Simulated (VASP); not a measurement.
# YIn (Pm-3m) in VASP: further runs, part 2 of 2

VASP 6.6.1. The steps go on from the part before.

**3. Single point, LDA**

This run uses another cell than the first one, of 28.21 Å³/atom.

INCAR

```
PREC     = Accurate       # precision mode
ENCUT    = 500            # plane-wave cutoff, eV
EDIFF    = 1E-6           # SCF threshold, eV
ISMEAR   = 0              # smearing method
SIGMA    = 0.05           # smearing width, eV
LREAL    = False          # projectors in reciprocal space
LASPH    = True           # aspherical terms in the spheres
NELM     = 120            # most SCF steps
ALGO     = Normal         # electronic algorithm
ISIF     = 2              # what is computed and relaxed
LWAVE    = False          # write WAVECAR
LCHARG   = False          # write CHGCAR
NBANDS   = 19             # bands
GGA_COMPAT= False
```

KPOINTS

```
Automatic mesh
0
Gamma
  8 8 8
```

POSCAR

```
YIn
1.0
    3.8352325234      0.0000000000      0.0000000000
    0.0000000000      3.8352325234      0.0000000000
    0.0000000000      0.0000000000      3.8352325234
Y In
1 1
Direct
    0.5000000000      0.5000000000      0.5000000000
    0.0000000000      0.0000000000      0.0000000000
```

Potentials or basis: VASP PAW LDA potentials, release 64 (Y_sv, In_d).

On the command line:

```console
cat potpaw_LDA.64/Y_sv/POTCAR potpaw_LDA.64/In_d/POTCAR > POTCAR
mpirun -np 1 vasp_std > vasp.out
```

OUTCAR:

```text
PREC = Accurate
   ENCUT = 500
   EDIFF = 1E-6
   ISMEAR = 0
   LREAL = False
   LASPH = True
   NELM = 120
   ISIF = 2

 ion  position               nearest neighbor table
   1  0.500  0.500  0.500-   2 3.32   2 3.32   2 3.32   2 3.32   2 3.32   2 3.32   2 3.32   2 3.32

   2  0.000  0.000  0.000-   1 3.32   1 3.32   1 3.32   1 3.32   1 3.32   1 3.32   1 3.32   1 3.32

  LATTYP: Found a simple cubic cell.
 ALAT       =     3.8352325234

  Lattice vectors:

 A1 = (   3.8352325234,   0.0000000000,   0.0000000000)
 A2 = (   0.0000000000,   3.8352325234,   0.0000000000)
 A3 = (   0.0000000000,   0.0000000000,   3.8352325234)

Analysis of symmetry for initial positions (statically):
=====================================================================
 Subroutine PRICEL returns:
 Original cell was already a primitive cell.

 Routine SETGRP: Setting up the symmetry group for a
 simple cubic supercell.

 Subroutine GETGRP returns: Found 48 space group operations
 (whereof 48 operations were pure point group operations)
 out of a pool of 48 trial point group operations.

[... 159 lines left out ...]
  free energy    TOTEN  =       -11.17672634 eV

  energy without entropy =      -11.17474655  energy(sigma->0) =      -11.17573644

 E-fermi :   5.2484     XC(G=0): -10.2353

 val. band max:        5.1902563588   @ k =   0.2500   0.0000   0.0000
 cond. band min:       5.2504992266   @ k =   0.5000   0.1250   0.1250
 fundamental gap:      0.0602428679
 Fermi energy:         5.2484184190

 k-point     1 :       0.0000    0.0000    0.0000
  band No.  band energies     occupation
      1     -37.6770      2.00000
      2     -17.7088      2.00000
      3     -17.7088      2.00000
      4     -17.7088      2.00000
      5      -9.0109      2.00000
      6      -9.0109      2.00000
[... 505 lines left out ...]
      6      -8.9780      2.00000
[... 11 lines left out ...]
     18      10.5359      0.00000
     19      11.7265      0.00000

 [... further k-points ...]

------------------------ aborting loop because EDIFF is reached ----------------------------------------

  FORCE on cell =-STRESS in cart. coord.  units (eV):
  Direction    XX          YY          ZZ          XY          YZ          ZX
  --------------------------------------------------------------------------------------
  -------------------------------------------------------------------------------------
  Total       -2.4649048     -2.4649048     -2.4649048     -0.0000000      0.0000000      0.0000000
  in kB      -70.0060585    -70.0060585    -70.0060585     -0.0000000      0.0000000      0.0000000
  external PRESSURE =     -70.0060585 kB  Pullay stress =       0.0000000 kB

 VOLUME and BASIS-vectors are now :
 -----------------------------------------------------------------------------
  energy-cutoff  :      500.00
  volume of cell :       56.41
      direct lattice vectors                 reciprocal lattice vectors
     3.835232523  0.000000000  0.000000000     0.260740384  0.000000000  0.000000000
     0.000000000  3.835232523  0.000000000     0.000000000  0.260740384  0.000000000
     0.000000000  0.000000000  3.835232523     0.000000000  0.000000000  0.260740384

 POSITION                                       TOTAL-FORCE (eV/Angst)
 -----------------------------------------------------------------------------------
      1.91762      1.91762      1.91762         0.000000      0.000000      0.000000
      0.00000      0.00000      0.00000         0.000000      0.000000      0.000000
 -----------------------------------------------------------------------------------
    total drift:                               -0.000000      0.000000      0.000000

  FREE ENERGIE OF THE ION-ELECTRON SYSTEM (eV)
  ---------------------------------------------------
  free  energy   TOTEN  =       -11.1767263388 eV

  energy  without entropy=      -11.1747465507  energy(sigma->0) =      -11.17573644
```

stdout:

```text
POSCAR found type information on POSCAR Y In
 POSCAR found :  2 types and       2 ions
 scaLAPACK will be used
 LDA part: xc-table for (Slater(with rela. corr.)+CA(PZ))
 , standard interpolation
 POSCAR, INCAR and KPOINTS ok, starting setup
 FFT: planning ... GRIDC
 FFT: planning ... GRID_SOFT
 FFT: planning ... GRID
 WAVECAR not read
 entering main loop
```

Wall time 20 s (1 thread of Intel Xeon 8481C, shared host); peak memory 0.18 GiB.

What came out:

| Quantity | Value |
| --- | --- |
| Free energy | -11.1767 eV |
| Pressure | -7.0 GPa |
| Band gap on the k mesh | zero (bands 12 and 13 overlap by 2.56 eV) |

Caveat: the cell stands under tension; spin-orbit coupling is left out, which moves the levels of the heavy elements.

The gap in the log of VASP goes by the Fermi energy; the results here count the filled bands.